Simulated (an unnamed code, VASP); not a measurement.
One calculation of Ta3N4, two programs

Contents of INCAR:

```
PREC = Accurate
ENCUT = 600
EDIFF = 1E-6
ISMEAR = 0
SIGMA = 0.1
LREAL = False
LASPH = True
NELM = 80
ALGO = Normal
ISIF = 3
LWAVE = False
LCHARG = False
GGA = PE
IBRION = 2
NSW = 90
EDIFFG = -0.04
```

File KPOINTS:

```
Automatic mesh
0
Gamma
  4 4 4
```

The input POSCAR:

```
Ta3N4
1.0
    4.4071528900      0.0000000000      0.0000000000
    0.0000000000      4.4071528900      0.0000000000
    0.0000000000      0.0000000000      4.5614660600
Ta N
3 4
Direct
    0.0000000000      0.0000000000      0.0000000000
    0.0000000000      0.0000000000      0.5000000000
    0.5000000000      0.5000000000      0.0000000000
    0.2554910200      0.2554910200      0.2597206200
    0.7445089800      0.7445089800      0.2597206200
    0.7445089800      0.2554910200      0.7402793800
    0.2554910200      0.7445089800      0.7402793800
```

Input for the unnamed code:

```yaml
crystal:
  lattice:
    - [4.40715289, 0.0, 0.0]
    - [0.0, 4.40715289, 0.0]
    - [0.0, 0.0, 4.56146606]
  atoms:
    - { symbol: Ta, position: [0.0, 0.0, 0.0] }
    - { symbol: Ta, position: [0.0, 0.0, 0.5] }
    - { symbol: Ta, position: [0.5, 0.5, 0.0] }
    - { symbol: "N", position: [0.25549102, 0.25549102, 0.25972062] }
    - { symbol: "N", position: [0.74450898, 0.74450898, 0.25972062] }
    - { symbol: "N", position: [0.74450898, 0.25549102, 0.74027938] }
    - { symbol: "N", position: [0.25549102, 0.74450898, 0.74027938] }
basis:
  ecutwfc: 420
kpoints:
  mp_grid: { grid: [4, 4, 4] }
hamiltonian:
  xc: pbe
scf:
  occupations: { method: gaussian, width: 0.1 }
  lower_state_search: "off"
output:
  forces: true
  stress: true
  eigenvalues: true
relax:
  adjacent_minimum: "off"
  f_tol: 0.04
  max_steps: 70
  cell: { stress_tol: 0.4 }
```

Change from the starting cell: species swapped into the Ti4H3 type (P-42m, No. 111).

Alike in both runs: task relaxation of cell and atoms; functional PBE; k mesh 4 × 4 × 4; occupations gaussian, width 0.1 eV; no spin polarisation.

```csv
,VASP,unnamed code
version,VASP 6.6.1,unnamed code
potentials or method,"VASP PAW PBE potentials, release 64 (Ta_pv, N)","scalar-relativistic, plane waves, PAW"
plane-wave cutoff (eV),600,420
valence electrons in the cell,53,59
```

VASP gave:

| Property | Result |
| --- | --- |
| gap on the k mesh at the Fermi level, each at its own relaxed structure (eV) | none |
| relaxed volume (Å³/atom) | 14.54 |
| relaxed length of the cell vector where the two differ most in proportion (Å) | 4.289 |

What did the unnamed code give for the same quantities?

gap on the k mesh at the Fermi level, each at its own relaxed structure (eV): none; relaxed volume (Å³/atom): 14.55; relaxed length of the cell vector where the two differ most in proportion (Å): 4.291.

A gap of «none» marks a metal or a gap that the smearing closes. VASP's potentials hold 53 valence electrons a cell and the unnamed code's 59, so a difference there can come from the potentials and not from the codes.

Neither program's run includes spin-orbit coupling.

Time and hardware:

|  | unnamed code | VASP |
| --- | --- | --- |
| wall time | 48 s | not given |
| run on | 1 thread | 1 core |
| processor | Intel Xeon Platinum 8488C (Sapphire Rapids) | AMD EPYC 7R13 (Zen 3) |
| launch command | `dft run input.yaml --threads 1 --pin off --max-ram 2560MiB --backend cpu --events-out ev --progress --plain --runs-dir out` | `mpirun -np 1 vasp_std > vasp.out` |

Each time is that of a single run on a host shared with other jobs, which can slow it. The unnamed code's time covers its whole relaxation, of 12 steps. The unnamed code was a development build. These times show the scale of the cost.
